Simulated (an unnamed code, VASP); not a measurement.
**Two plane-wave programs on Ta2N**

File INCAR:

```
  PREC = Accurate
  ENCUT = 600
  EDIFF = 1E-6
  ISMEAR = -1
  SIGMA = 0.15
  LREAL = F
  LASPH = T
  NELM = 80
  ALGO = Normal
  ISIF = 3
  LWAVE = F
  LCHARG = F
  GGA = PS
  IBRION = 2
  NSW = 80
  EDIFFG = -0.001
```

KPOINTS

```
Automatic mesh
0
Gamma
  15 15 10
```

POSCAR

```
Ta2N
1.0
    3.0783696599     -0.0000000029      0.0000000000
   -1.5391848274      2.6659463291      0.0000000000
    0.0000000000      0.0000000000      4.8237847429
Ta N
2 1
Direct
    0.6666666667      0.3333333333      0.7463735094
    0.3333333333      0.6666666667      0.2536264906
    0.0000000000      0.0000000000      0.0000000000
```

Input for the unnamed code:

```yaml
crystal:
  lattice:
    - [3.0783696599, -2.9e-09, 0.0]
    - [-1.5391848274, 2.6659463291, 0.0]
    - [0.0, 0.0, 4.8237847429]
  atoms:
    - { symbol: Ta, position: [0.6666666667, 0.3333333333, 0.7463735094] }
    - { symbol: Ta, position: [0.3333333333, 0.6666666667, 0.2536264906] }
    - { symbol: "N", position: [0.0, 0.0, 0.0] }
basis:
  ecutwfc: 420
kpoints:
  mp_grid: { grid: [15, 15, 10] }
hamiltonian:
  xc: pbesol
  pseudopotentials: { kind: paw, paw: { folder: soft_1 } }
scf:
  occupations: { method: fermi_dirac, width: 0.15 }
output:
  forces: true
  stress: true
  eigenvalues: true
relax:
  adjacent_minimum: "off"
  f_tol: 0.001
  max_steps: 60
  cell: { stress_tol: 0.01 }
```

Alike in both runs: task relaxation of cell and atoms; functional PBEsol; k mesh 15 × 15 × 10; occupations fermi-dirac, width 0.15 eV; no spin polarisation.

```csv
,VASP,unnamed code
version,VASP 6.6.1,unnamed code
potentials or method,"VASP PAW PBE potentials, release 64 (Ta_pv, N)","scalar-relativistic, plane waves, PAW"
plane-wave cutoff (eV),600,420
valence electrons in the cell,27,31
```

VASP gave:

- gap on the k mesh at the Fermi level, each at its own relaxed structure (eV): none
- relaxed volume (Å³/atom): 13.22
- relaxed length of the cell vector where the two differ most in proportion (Å): 4.833

Problem. What did the unnamed code give for the same quantities?

Solution. gap on the k mesh at the Fermi level, each at its own relaxed structure (eV): none; relaxed volume (Å³/atom): 13.20; relaxed length of the cell vector where the two differ most in proportion (Å): 4.831.

VASP's potentials were made for PBE, not for PBEsol, and the unnamed code warns of the same on its side. A gap of «none» marks a metal or a gap that the smearing closes. VASP's potentials hold 27 valence electrons a cell and the unnamed code's 31, so a difference there can come from the potentials and not from the codes.

Spin-orbit coupling is off throughout.

Time and hardware:

- unnamed code: 11 s of wall time on 4 threads of an Arm Neoverse V2, started by `dft run input.yaml --threads 4 --pin off --max-ram 10240MiB --backend cpu --events-out ev --progress --plain --runs-dir out`.

Each time is that of a single run on a host shared with other jobs, which can slow it. The unnamed code's time covers its whole relaxation, of 5 steps. The unnamed code was a development build.
